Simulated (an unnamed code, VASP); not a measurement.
**ZnSnP2 in VASP and in the unnamed code**

POSCAR

```
ZnSnP2
1.0
   -2.7675355115      2.7675355115      5.5479538299
    2.7675355115     -2.7675355115      5.5479538299
    2.7675355115      2.7675355115     -5.5479538299
Zn Sn P
2 2 4
Direct
    0.7500000000      0.2500000000      0.5000000000
    0.0000000000      0.0000000000      0.0000000000
    0.2500000000      0.7500000000      0.5000000000
    0.5000000000      0.5000000000      0.0000000000
    0.3750000000      0.3532624373      0.4782624373
    0.6467375627      0.1250000000      0.0217375627
    0.1032624373      0.6250000000      0.9782624373
    0.8750000000      0.8967375627      0.5217375627
```

INCAR.step1

```
  ALGO = Normal
  EDIFF = 1E-5
  ENCUT = 550
  GGA = PE
  GGA_COMPAT = F
  ISMEAR = 0
  LASPH = T
  LCHARG = F
  LREAL = F
  LWAVE = T
  NBANDS = 46
  NELM = 120
  PREC = Accurate
  SIGMA = 0.01
```

File INCAR.step2:

```
  ALGO = Normal
  EDIFF = 1E-6
  ENCUT = 550
  GGA_COMPAT = F
  ISIF = 2
  ISMEAR = 0
  ISTART = 1
  LASPH = T
  LCHARG = F
  LMIXTAU = T
  LREAL = F
  LWAVE = F
  METAGGA = R2SCAN
  NBANDS = 46
  NELM = 120
  PREC = Accurate
  SIGMA = 0.01
```

The input KPOINTS:

```
k-points
0
Gamma
  6 6 6
```

Input for the unnamed code:

```yaml
crystal:
  lattice:
    - [-2.7675355115, 2.7675355115, 5.5479538299]
    - [2.7675355115, -2.7675355115, 5.5479538299]
    - [2.7675355115, 2.7675355115, -5.5479538299]
  atoms:
    - { symbol: Zn, position: [0.75, 0.25, 0.5] }
    - { symbol: Zn, position: [0.0, 0.0, 0.0] }
    - { symbol: Sn, position: [0.25, 0.75, 0.5] }
    - { symbol: Sn, position: [0.5, 0.5, 0.0] }
    - { symbol: P, position: [0.375, 0.3532624373, 0.4782624373] }
    - { symbol: P, position: [0.6467375627, 0.125, 0.0217375627] }
    - { symbol: P, position: [0.1032624373, 0.625, 0.9782624373] }
    - { symbol: P, position: [0.875, 0.8967375627, 0.5217375627] }
kpoints:
  mp_grid: { grid: [6, 6, 6] }
hamiltonian:
  xc: r2scan
scf:
  occupations: { method: fixed }
  n_extra_bands: 6
output:
  forces: true
  stress: true
  eigenvalues: true
```

Alike in both runs: task single point; functional r2SCAN; k mesh 6 × 6 × 6; no spin polarisation.

|  | VASP | unnamed code |
| --- | --- | --- |
| version | VASP 6.6.1 | unnamed code |
| potentials or method | VASP PAW PBE potentials, release 64 (Zn, Sn_d, P) | plane waves, PAW |
| plane-wave cutoff (eV) | 550 | 500 |
| occupations | gaussian, width 0.01 eV | fixed |
| valence electrons in the cell | 72 | 72 |

|  | VASP | unnamed code | unnamed code less VASP |
| --- | --- | --- | --- |
| gap on the k mesh at the Fermi level (eV) | 1.51 | 1.51 | -0.005 |
| pressure (GPa) | 5.3 | 5.4 | +0.10 |
| rms of the force components (eV/Å) | 0.060 | 0.069 | +0.0090 |

VASP's potentials were made for PBE, not for r2SCAN. Atom by atom the forces differ by 0.009 eV/Å (rms over components).

How long it took:

- unnamed code: 27 s of wall time on 2 threads of an Arm Neoverse V1, started by `dft run input.yaml --threads 2 --pin off --max-ram 3686MiB --backend cpu --events-out ev --progress --plain --runs-dir out`.

Each time is that of a single run on a shared host, so it is rough. A time includes anything else that the run computed. The unnamed code was a development build.
